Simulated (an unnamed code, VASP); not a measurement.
Two plane-wave programs on WS2

The input INCAR:

```
PREC = Accurate
ENCUT = 520
EDIFF = 1E-7
ISMEAR = 0
SIGMA = 0.01
LREAL = False
LASPH = True
NELM = 150
ALGO = Normal
ISIF = 2
LWAVE = False
LCHARG = False
MAGMOM = 0 0 0 0 0 0 0 0 0
LORBIT = 11
LSORBIT = True
GGA_COMPAT = False
LORBMOM = True
LMAXMIX = 4
LDIPOL = True
IDIPOL = 3
DIPOL = 0.5 0.5 0.292
GGA = PE
NBANDS = 39
```

Contents of KPOINTS:

```
Automatic mesh
0
Gamma
  6 6 1
```

Contents of POSCAR:

```
WS2
1.0
    3.1803123180      0.0000000000      0.0000000000
   -1.5901561590      2.7542312593      0.0000000000
    0.0000000000      0.0000000000     30.8325707176
W S
1 2
Direct
    0.3333333333      0.6666666667      0.2918991116
    0.6666666667      0.3333333333      0.3424814092
    0.6666666667      0.3333333333      0.2413168140
```

Input for the unnamed code:

```yaml
crystal:
  lattice:
    - [3.180312318, 0.0, 0.0]
    - [-1.590156159, 2.7542312593, 0.0]
    - [0.0, 0.0, 30.8325707176]
  atoms:
    - { symbol: W, position: [0.3333333333, 0.6666666667, 0.2918991116] }
    - { symbol: S, position: [0.6666666667, 0.3333333333, 0.3424814092] }
    - { symbol: S, position: [0.6666666667, 0.3333333333, 0.241316814] }
  periodic: [true, true, false]
kpoints:
  mp_grid: { grid: [6, 6, 1] }
hamiltonian:
  xc: pbe
scf:
  occupations: { method: fixed }
  n_extra_bands: 28
magnetization:
  noncollinear: true
  spin_orbit: true
output:
  optics: { e_range: [0, 14], de: 0.05, sigma: 0.1, bands: scf }
  write_density: true
  write_potential: true
  elf: true
  volumetric_format: npy
```

Alike in both runs: task single point; functional PBE; k mesh 6 × 6 × 1; non-collinear spin, spin-orbit coupling.

```csv
,VASP,unnamed code
version,VASP 6.6.1,unnamed code
potentials or method,"VASP PAW PBE potentials, release 64 (W_sv, S)","plane waves, PAW"
plane-wave cutoff (eV),520,420
occupations,"gaussian, width 0.01 eV",fixed
valence electrons in the cell,26,26
```

```tsv
	VASP	unnamed code	unnamed code less VASP
net moment per atom (μB)	0.00	0.00	0.000
```

The unnamed code's warnings: optics gap not shown off mesh, xc potential rough in thin density.

The k mesh is coarse, so the values compare programs but aren't converged.

Time and hardware:

|  | unnamed code | VASP |
| --- | --- | --- |
| wall time | 23 s | not given |
| run on | 4 threads | 1 core |
| processor | AMD EPYC 7R13 (Zen 3) | Intel Xeon Platinum 8488C (Sapphire Rapids) |
| launch command | `dft run input.yaml --threads 4 --pin off --max-ram 5529MiB --backend cpu --events-out ev --progress --plain --runs-dir out` | `mpirun -np 1 vasp_ncl > vasp.out` |

Each run was timed once on a host shared with other jobs, which can slow it. A time includes anything else that the run computed. The unnamed code was a development build. These times show the scale of the cost.
